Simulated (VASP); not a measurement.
Input of a VASP 6.6.1 run:

POSCAR

```
ZrB2
1.0
    3.1672471806      0.0000000000      0.0000000000
   -1.5836235903      2.7429165184      0.0000000000
    0.0000000000      0.0000000000      3.5515587939
Zr B
1 2
Direct
    0.0000000000      0.0000000000      0.0000000000
    0.3333333333      0.6666666667      0.5000000000
    0.6666666667      0.3333333333      0.5000000000
```

Contents of INCAR.step1:

```
SYSTEM = ZrB2
ALGO = Normal
EDIFF = 1E-4
ENCUT = 520
GGA = PE
ISMEAR = 0
LASPH = .True.
LCHARG = .False.
LREAL = .False.
LWAVE = .True.
NBANDS = 16
NELM = 80
PREC = Accurate
SIGMA = 0.1
```

INCAR.step2

```
SYSTEM = ZrB2
ALGO = Normal
EDIFF = 1E-6
ENCUT = 520
ISIF = 2
ISMEAR = 0
ISTART = 1
LASPH = .True.
LCHARG = .False.
LMIXTAU = .True.
LREAL = .False.
LWAVE = .False.
METAGGA = R2SCAN
NBANDS = 16
NELM = 80
PREC = Accurate
SIGMA = 0.1
```

KPOINTS

```
k-points
0
Gamma
  18 18 12
  0 0 0
```

Potentials or basis: VASP PAW PBE potentials, release 64 (Zr_sv, B).

Launch:

```console
$ cat potpaw_PBE.64/Zr_sv/POTCAR potpaw_PBE.64/B/POTCAR > POTCAR
$ cp INCAR.step1 INCAR
$ mpirun -np 1 vasp_std > vasp.out
$ cp INCAR.step2 INCAR
$ mpirun -np 1 vasp_std > vasp.out
```

(1) Predict the pressure.

(2) Predict the band gap on the k mesh.

Answers

(1) 0.1 GPa.

(2) zero (bands 9 and 10 overlap by 1.45 eV).

Caveat: the PAW data sets were made with another functional, which shifts forces and pressure a little.

Run time: the r2SCAN single point behind this (3 atoms in its input) took 2.1 min of wall time on one MPI rank of Intel Xeon 6975P-C (Granite Rapids). The host was shared with other jobs, which can slow a run.
